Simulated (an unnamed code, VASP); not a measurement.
SiC in VASP and in the unnamed code

The input INCAR:

```
SYSTEM = SiC
ALGO = Normal
EDIFF = 1E-7
EDIFFG = -0.04
ENCUT = 600
GGA = PE
IBRION = 2
ISIF = 3
ISMEAR = 0
LASPH = .TRUE.
LCHARG = .FALSE.
LREAL = .FALSE.
LWAVE = .FALSE.
NELM = 60
NSW = 90
PREC = Accurate
SIGMA = 0.1
```

KPOINTS

```
k-points
0
G
  6 6 6
  0 0 0
```

POSCAR

```
SiC
1.0
    1.3528100700      0.7810452600      4.4182591900
   -1.3528100700      0.7810452600      4.4182591900
    0.0000000000     -1.5620905200      4.4182591900
Si C
1 1
Direct
    0.5000000000      0.5000000000      0.5000000000
    0.0000000000      0.0000000000      0.0000000000
```

Input for the unnamed code:

```yaml
crystal:
  lattice:
    - [1.35281007, 0.78104526, 4.41825919]
    - [-1.35281007, 0.78104526, 4.41825919]
    - [0.0, -1.56209052, 4.41825919]
  atoms:
    - { symbol: Si, position: [0.5, 0.5, 0.5] }
    - { symbol: C, position: [0.0, 0.0, 0.0] }
basis:
  ecutwfc: 420
kpoints:
  mp_grid: { grid: [6, 6, 6] }
hamiltonian:
  xc: pbe
scf:
  occupations: { method: gaussian, width: 0.1 }
  lower_state_search: "off"
output:
  forces: true
  stress: true
  eigenvalues: true
relax:
  adjacent_minimum: "off"
  f_tol: 0.04
  max_steps: 70
  cell: { stress_tol: 0.4 }
```

Alike in both runs: task relaxation of cell and atoms; functional PBE; k mesh 6 × 6 × 6; occupations gaussian, width 0.1 eV; no spin polarisation.

|  | VASP | unnamed code |
| --- | --- | --- |
| version | VASP 6.6.1 | unnamed code |
| potentials or method | VASP PAW PBE potentials, release 64 (Si, C), cutoff 600 eV | scalar-relativistic, plane waves, PAW |
| valence electrons in the cell | 8 | 8 |

|  | VASP | unnamed code | unnamed code less VASP |
| --- | --- | --- | --- |
| gap on the k mesh at the Fermi level, each at its own relaxed structure (eV) | none | none | - |
| relaxed volume (Å³/atom) | 8.31 | 8.32 | +0.007 |
| relaxed cell length with the largest relative difference (Å) | 2.867 | 2.866 | -0.0016 |

A gap of «none» marks a metal or a gap that the smearing closes.

The k mesh is coarse, so the values compare programs but aren't converged. Noted on VASP's run: the volume moved by over 15 %.

How long it took:

- unnamed code: 11 s of wall time on 1 thread of an Arm Neoverse V2, started by `dft run input.yaml --threads 1 --pin off --max-ram 2560MiB --backend cpu --events-out ev --progress --plain --runs-dir out`.

Each time is that of a single run on a shared host, so it is rough. The unnamed code's time covers its whole relaxation, of 17 steps. The unnamed code was a development build.
